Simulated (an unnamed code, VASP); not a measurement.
# CaO in VASP and in the unnamed code

The input POSCAR:

```
CaO
1.0
    2.9136605206      0.0000000000      0.0000000000
    0.0000000000      2.9136605206      0.0000000000
    0.0000000000      0.0000000000      2.9136605206
Ca O
1 1
Direct
    0.0000000000      0.0000000000      0.0000000000
    0.5000000000      0.5000000000      0.5000000000
```

INCAR.step1

```
PREC = Accurate
ENCUT = 520
EDIFF = 1E-5
ISMEAR = 0
SIGMA = 0.01
LREAL = False
LASPH = True
NELM = 100
ALGO = Normal
ISIF = 2
LWAVE = True
NBANDS = 15
GGA = PE
```

The input INCAR.step2:

```
PREC = Accurate
ENCUT = 520
EDIFF = 1E-6
ISMEAR = 0
SIGMA = 0.01
LREAL = False
LASPH = True
NELM = 100
ALGO = Normal
ISIF = 2
LWAVE = False
LCHARG = True
GGA = PE
LHFCALC = True
HFSCREEN = 0.2079
PRECFOCK = Normal
LELF = True
LVHAR = True
NBANDS = 15
ISTART = 1
```

File KPOINTS:

```
regular mesh
0
Gamma
  6 6 6
```

Input for the unnamed code:

```yaml
crystal:
  lattice:
    - [2.9136605206, 0.0, 0.0]
    - [0.0, 2.9136605206, 0.0]
    - [0.0, 0.0, 2.9136605206]
  atoms:
    - { symbol: Ca, position: [0.0, 0.0, 0.0] }
    - { symbol: O, position: [0.5, 0.5, 0.5] }
kpoints:
  mp_grid: { grid: [6, 6, 6] }
  band_path:
    path:
      - [0.0, 0.0, 0.0]
      - [0.0, 0.5, 0.0]
      - [0.5, 0.5, 0.0]
      - [0.5, 0.5, 0.5]
      - [0.0, 0.5, 0.5]
    npoints: 1
hamiltonian:
  xc: hse06
scf:
  occupations: { method: fixed }
  n_extra_bands: 4
output:
  forces: true
  stress: true
  eigenvalues: true
```

Change from the starting cell: hydrostatic strain +0.4%.

Alike in both runs: task single point; functional HSE06; k mesh 6 × 6 × 6; no spin polarisation.

|  | VASP | unnamed code |
| --- | --- | --- |
| version | VASP 6.6.1 | unnamed code |
| potentials or method | VASP PAW PBE potentials, release 64 (Ca_sv, O) | plane waves, PAW |
| plane-wave cutoff (eV) | 520 | 420 |
| occupations | gaussian, width 0.01 eV | fixed |
| valence electrons in the cell | 16 | 16 |

|  | VASP | unnamed code | unnamed code less VASP |
| --- | --- | --- | --- |
| gap on the k mesh at the Fermi level (eV) | 4.47 | 4.48 | +0.008 |
| pressure (GPa) | 0.0 | -0.8 | -0.77 |

The unnamed code's warnings: stress exchange threshold loose, stress scf threshold loose.

Run times:

|  | VASP | unnamed code |
| --- | --- | --- |
| wall time | not given | 72 s |
| run on | 1 core | 4 threads |
| processor | Intel Xeon Platinum 8488C (Sapphire Rapids) | not recorded |
| launch command | `mpirun -np 1 vasp_std > vasp.out` | `dft run input.yaml --threads 4 --pin off --max-ram 3686MiB --backend cpu --events-out ev --progress --plain --runs-dir out` |

Each run was timed once on a shared host, so it is rough. A run may also have computed things that aren't shown. The unnamed code was a development build. These times show the scale of the cost.
